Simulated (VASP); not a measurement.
# Sc3MoS2 (an interface model) in VASP: single point with PBEsol+D3(BJ)

Aim: the single point of Sc3MoS2 (an interface model) with PBEsol+D3(BJ).

All numbers are computed with VASP 6.6.1; they aren't measurements. Logs are shortened: lines on timing, memory, paths and dates and some standing lists are left out, and cuts for length are marked.

## (1) The cell of the first run

The cell holds layers of an interface, 6 atoms: a = 3.117 Å, b = 3.117 Å, c = 25.028 Å, α = 90.00°, β = 90.00°, γ = 120.00°.

## (2) Single point, PBEsol+D3(BJ)

File INCAR:

```
PREC = Accurate
ENCUT = 400
EDIFF = 1E-6
ISMEAR = 1
SIGMA = 0.1
LREAL = False
LASPH = True
NELM = 120
ALGO = Normal
ISIF = 2
LWAVE = False
LCHARG = False
LDIPOL = True
IDIPOL = 3
DIPOL = 0.5 0.5 0.515
GGA = PS
IVDW = 12
NBANDS = 38
GGA_COMPAT = False
NELMDL = -8
```

File KPOINTS:

```
regular mesh
0
Gamma
  8 8 1
```

File POSCAR:

```
Sc3MoS2
1.0
    3.1167675956      0.0000000000      0.0000000000
   -1.5583837978      2.6991999155      0.0000000000
    0.0000000000      0.0000000000     25.0275625863
Sc S Mo
3 2 1
Direct
    0.3333333333      0.6666666667      0.2796916390
    0.6666666667      0.3333333333      0.3808908393
    0.3333333333      0.6666666667      0.4827671338
    0.3333333333      0.6666666667      0.5860002634
    0.3333333333      0.6666666667      0.7124749919
    1.0000000000      0.0000000000      0.6500931094
```

Potentials or basis: VASP PAW PBE potentials, release 64 (Sc_sv, S, Mo_sv).

The run is started by

```sh
> cat potpaw_PBE.64/Sc_sv/POTCAR potpaw_PBE.64/S/POTCAR potpaw_PBE.64/Mo_sv/POTCAR > POTCAR
> mpirun -np 1 vasp_std > vasp.out
```

OUTCAR:

```text
PREC = Accurate
   ENCUT = 400
   EDIFF = 1E-6
   ISMEAR = 1
   LREAL = False
   LASPH = True
   NELM = 120
   ISIF = 2
   GGA = PS
   IVDW = 12
   NELMDL = -8
 IVDW          = 12

 ion  position               nearest neighbor table
   1  0.333  0.667  0.280-   2 3.11   2 3.11   2 3.11
   2  0.667  0.333  0.381-   1 3.11   1 3.11   1 3.11   3 3.12   3 3.12   3 3.12
   3  0.333  0.667  0.483-   4 2.58   2 3.12   2 3.12   2 3.12
   4  0.333  0.667  0.586-   6 2.41   6 2.41   6 2.41   3 2.58
   5  0.333  0.667  0.712-   6 2.38   6 2.38   6 2.38
   6  0.000  0.000  0.650-   5 2.38   5 2.38   5 2.38   4 2.41   4 2.41   4 2.41

  LATTYP: Found a hexagonal cell.
 ALAT       =     3.1167675956
 C/A-ratio  =     8.0299739453

  Lattice vectors:

 A1 = (   3.1167675956,   0.0000000000,   0.0000000000)
 A2 = (  -1.5583837978,   2.6991999155,   0.0000000000)
 A3 = (   0.0000000000,   0.0000000000,  25.0275625863)

Analysis of symmetry for initial positions (statically):
=====================================================================
 Subroutine PRICEL returns:
 Original cell was already a primitive cell.

 Routine SETGRP: Setting up the symmetry group for a
 hexagonal supercell.

 Subroutine GETGRP returns: Found  6 space group operations
 (whereof  6 operations were pure point group operations)
 out of a pool of 24 trial point group operations.

The static configuration has the point symmetry C_3v.

Analysis of symmetry for dynamics (positions and initial velocities):
=====================================================================
 Subroutine PRICEL returns:
 Original cell was already a primitive cell.

 Routine SETGRP: Setting up the symmetry group for a
 hexagonal supercell.

 Subroutine GETGRP returns: Found  6 space group operations
 (whereof  6 operations were pure point group operations)
 out of a pool of 24 trial point group operations.

The dynamic configuration has the point symmetry C_3v.

 Subroutine INISYM returns: Found  6 space group operations
 (whereof  6 operations are pure point group operations),
 and found     1 'primitive' translations

----------------------------------------------------------------------------------------

                                     Primitive cell

  volume of cell :     210.5513

  direct lattice vectors                    reciprocal lattice vectors
     3.116767596  0.000000000  0.000000000     0.320845225  0.185240077  0.000000000
    -1.558383798  2.699199915  0.000000000     0.000000000  0.370480154  0.000000000
     0.000000000  0.000000000 25.027562586     0.000000000  0.000000000  0.039955948

  length of vectors
     3.116767596  3.116767596 25.027562586     0.370480154  0.370480154  0.039955948

  position of ions in fractional coordinates (direct lattice)
     0.333333333  0.666666667  0.279691639
     0.666666667  0.333333333  0.380890839
     0.333333333  0.666666667  0.482767134
     0.333333333  0.666666667  0.586000263
     0.333333333  0.666666667  0.712474992
     0.000000000  0.000000000  0.650093109

  ion indices of the primitive-cell ions
   primitive index   ion index
                 1           1
                 2           2
                 3           3
                 4           4
                 5           5
                 6           6

----------------------------------------------------------------------------------------

 KPOINTS: regular mesh

Automatic generation of k-mesh.
 Grid dimensions read from file:
 generate k-points for:    8    8    1

 Generating k-lattice:

  Cartesian coordinates                     Fractional coordinates (reciprocal lattice)
     0.040105653  0.023155010  0.000000000     0.125000000  0.000000000  0.000000000
     0.000000000  0.046310019  0.000000000     0.000000000  0.125000000  0.000000000
     0.000000000  0.000000000  0.039955948     0.000000000  0.000000000  1.000000000

  Length of vectors
     0.046310019  0.046310019  0.039955948

  Shift w.r.t. Gamma in fractional coordinates (k-lattice)
     0.000000000  0.000000000  0.000000000

 Subroutine IBZKPT returns following result:
 ===========================================

 Found     10 irreducible k-points:

 Following reciprocal coordinates:
            Coordinates               Weight
  0.000000  0.000000  0.000000      1.000000
  0.125000  0.000000  0.000000      6.000000
  0.250000  0.000000  0.000000      6.000000
  0.375000 -0.000000  0.000000      6.000000
  0.500000  0.000000  0.000000      3.000000
  0.125000  0.125000  0.000000      6.000000
  0.250000  0.125000  0.000000     12.000000
  0.375000  0.125000  0.000000     12.000000
  0.250000  0.250000  0.000000      6.000000
  0.375000  0.250000  0.000000      6.000000
   k-points           NKPTS =     10   k-points in BZ     NKDIM =     10   number of bands    NBANDS=     38
   number of dos      NEDOS =    301   number of ions     NIONS =      6
   total plane-waves  NPLWV =  67200
   dimension x,y,z NGX =    20 NGY =   20 NGZ =  168
   dimension x,y,z NGXF=    40 NGYF=   40 NGZF=  336
   ions per type =               3   2   1
   NGX,Y,Z   is equivalent  to a cutoff of  10.67, 10.67, 11.16 a.u.
   NGXF,Y,Z  is equivalent  to a cutoff of  21.34, 21.34, 22.32 a.u.
 SYSTEM =  unknown system
   PREC   = accura    normal or accurate (medium, high low for compatibility)
   ISTART =      0    job   : 0-new  1-cont  2-samecut
   ICHARG =      2    charge: 1-file 2-atom 10-const
   ISPIN  =      1    spin polarized calculation?
   LNONCOLLINEAR =      F non collinear calculations
   LSORBIT =      F    spin-orbit coupling
   LASPH  =      T    aspherical Exc in radial PAW
   ENCUT  =  400.0 eV  29.40 Ry    5.42 a.u.   5.08  5.08 40.81*2*pi/ulx,y,z
   NELM   =    120;   NELMIN=  2; NELMDL= -8     # of ELM steps
   EDIFF  = 0.1E-05   stopping-criterion for ELM
   LREAL  =      F    real-space projection
   EDIFFG = 0.1E-04   stopping-criterion for IOM
   NSW    =      0    number of steps for IOM
   IBRION =     -1    ionic relax: 0-MD 1-quasi-New 2-CG
   NFREE  =      0    steps in history (QN), initial steepest desc. (CG)
   ISIF   =      2    stress and relaxation
   ISYM   =      2    0-nonsym 1-usesym 2-fastsym
   POTIM  = 0.5000    time-step for ionic-motion
   TEBEG  =    0.0;   TEEND  =   0.0 temperature during run
   PSTRESS=    0.0 pullay stress
   NELECT =      59.0000    total number of electrons
   NUPDOWN=      -1.0000    fix difference up-down
   EMIN   =  10.00;   EMAX   =-10.00  energy-range for DOS
   EFERMI =   0.00;   METHOD = LEGACY
   ISMEAR =     1;   SIGMA  =   0.10  broadening in eV -4-tet -1-fermi 0-gaus
   EFERMI_NEDOS =   21; number of points for ismear=-14 and -15
   IALGO  =     38    algorithm
   IMIX   =      4    mixing-type and parameters
     AMIX     =   0.40;   BMIX     =  1.00
     AMIX_MAG =   1.60;   BMIX_MAG =  1.00
  volume/ion in A,a.u.               =      35.09       236.81
  Fermi-wavevector in a.u.,A,eV,Ry     =   1.071288  2.024440 15.614829  1.147658
  Thomas-Fermi vector in A             =   2.207024
   LORBIT       =      0    0 simple, 1 ext, 2 COOP (PROOUT), +10 PAW based schemes
   GGA     = PS    functional components
   LHFCALC =     F    Hartree Fock is set to
   AEXX    =    0.0000 exact exchange contribution
   IVDW    =    12    specifies the selected vdW correction
   LEPSILON=     F    determine dielectric tensor
   LRPA    =     F    only Hartree local field effects (RPA)
 non-spin polarized calculation
 Methfessel and Paxton  Order N= 1 SIGMA  =   0.10
  energy-cutoff  :      400.00
  volume of cell :      210.55
 maximum number of plane-waves:      3863
   NGX = 11   NGY = 11   NGZ = 81

 dipolmoment           0.000000      0.000000     -0.017526 electrons x Angstroem

 number of electron      58.9999999 magnetization

 dipolmoment           0.000000      0.000000      0.049017 electrons x Angstroem

 Free energy of the ion-electron system (eV)
  ---------------------------------------------------
  ext. energy  EPLUGINS =         0.00000000
  ---------------------------------------------------
  free energy    TOTEN  =       -42.24609491 eV

  energy without entropy =      -42.25171658  energy(sigma->0) =      -42.24796880

 E-fermi :   1.6683     XC(G=0):  -6.5269

 val. band max:        1.6316316285   @ k =   0.3750   0.2500   0.0000
 cond. band min:       1.6986243150   @ k =   0.0000   0.0000   0.0000
 fundamental gap:      0.0669926865
 Fermi energy:         1.6682742195

 k-point     1 :       0.0000    0.0000    0.0000
  band No.  band energies     occupation
      1     -60.2174      2.00000
      2     -47.5586      2.00000
      3     -47.3698      2.00000
      4     -46.9974      2.00000
      5     -34.4471      2.00000
      6     -34.1619      2.00000
[... 30 lines left out ...]
     37       3.4051     -0.00000
     38       3.5310     -0.00000

 k-point     2 :       0.1250    0.0000    0.0000
  band No.  band energies     occupation
      1     -60.2101      2.00000
      2     -47.5479      2.00000
      3     -47.3590      2.00000
      4     -46.9873      2.00000
      5     -34.4331      2.00000
      6     -34.2320      2.00000
[... 30 lines left out ...]
     37       3.5455     -0.00000
     38       3.6419     -0.00000

 k-point     3 :       0.2500    0.0000    0.0000
  band No.  band energies     occupation
      1     -60.1924      2.00000
      2     -47.5221      2.00000
      3     -47.3329      2.00000
      4     -46.9628      2.00000
      5     -34.3999      2.00000
      6     -34.3981      2.00000
[... 30 lines left out ...]
     37       3.6919      0.00000
[... 207 lines left out ...]
 k-point     9 :       0.2500    0.2500    0.0000
  band No.  band energies     occupation
      1     -60.1672      2.00000
      2     -47.4856      2.00000
      3     -47.2959      2.00000
      4     -46.9280      2.00000
      5     -34.5419      2.00000
      6     -34.3589      2.00000
[... 30 lines left out ...]
     37       3.4914     -0.00000
     38       3.8505      0.00000

 k-point    10 :       0.3750    0.2500    0.0000
  band No.  band energies     occupation
      1     -60.1620      2.00000
      2     -47.4779      2.00000
      3     -47.2881      2.00000
      4     -46.9207      2.00000
      5     -34.5471      2.00000
      6     -34.4126      2.00000
[... 30 lines left out ...]
     37       3.6435     -0.00000
     38       3.8570      0.00000

------------------------ aborting loop because EDIFF is reached ----------------------------------------

 vacuum level on the upper side and lower side of the slab       (xc-potential included)         0.296        -0.788

 Edisp (eV)   -2.09654

 E8    (eV) :    -1.4349

  FORCE on cell =-STRESS in cart. coord.  units (eV):
  Direction    XX          YY          ZZ          XY          YZ          ZX
  --------------------------------------------------------------------------------------
  -------------------------------------------------------------------------------------
  Total       0.74824     0.74824    -0.35288    -0.00000     0.00000     0.00000
  in kB       5.69371     5.69371    -2.68523    -0.00000     0.00000     0.00000
  external pressure =        2.90 kB  Pullay stress =        0.00 kB

 VOLUME and BASIS-vectors are now :
 -----------------------------------------------------------------------------
  energy-cutoff  :      400.00
  volume of cell :      210.55
      direct lattice vectors                 reciprocal lattice vectors
     3.116767596  0.000000000  0.000000000     0.320845225  0.185240077  0.000000000
    -1.558383798  2.699199915  0.000000000     0.000000000  0.370480154  0.000000000
     0.000000000  0.000000000 25.027562586     0.000000000  0.000000000  0.039955948

 POSITION                                       TOTAL-FORCE (eV/Angst)
 -----------------------------------------------------------------------------------
     -0.00000      1.79947      7.00000        -0.000000      0.000000      0.003629
      1.55838      0.89973      9.53277         0.000000      0.000000     -0.029285
     -0.00000      1.79947     12.08248         0.000000     -0.000000      0.060447
     -0.00000      1.79947     14.66616        -0.000000      0.000000      0.030144
     -0.00000      1.79947     17.83151         0.000000     -0.000000     -0.002500
      0.00000      0.00000     16.27025        -0.000000      0.000000     -0.062436
 -----------------------------------------------------------------------------------
    total drift:                               -0.000000     -0.000001      0.002838

  FREE ENERGIE OF THE ION-ELECTRON SYSTEM (eV)
  ---------------------------------------------------
  free  energy   TOTEN  =       -44.3426334229 eV

  energy  without entropy=      -44.3482550966  energy(sigma->0) =      -44.34450731

 vacuum level on the upper side and lower side of the slab         6.205         5.060
```

Wall time 5.3 min (1 thread of Intel Xeon 8481C, shared host); peak memory 0.28 GiB.

What came out:

```
Free energy                : -44.3426 eV
Largest force              : 0.062 eV/Å
Band gap on the k mesh     : zero (an odd number of electrons rules out a gap without spin polarisation)
Dispersion energy per atom : -0.349 eV
```

Forces on the atoms (eV/Å):
```
Sc   0.000  0.000  0.004
Sc   0.000  0.000 -0.029
Sc   0.000  0.000  0.060
S    0.000  0.000  0.030
S    0.000  0.000 -0.003
Mo   0.000  0.000 -0.062
```

Caveat: the PAW data sets were made with another functional, which shifts forces and pressure a little.

The gap in the log of VASP goes by the Fermi energy; the results here count the filled bands.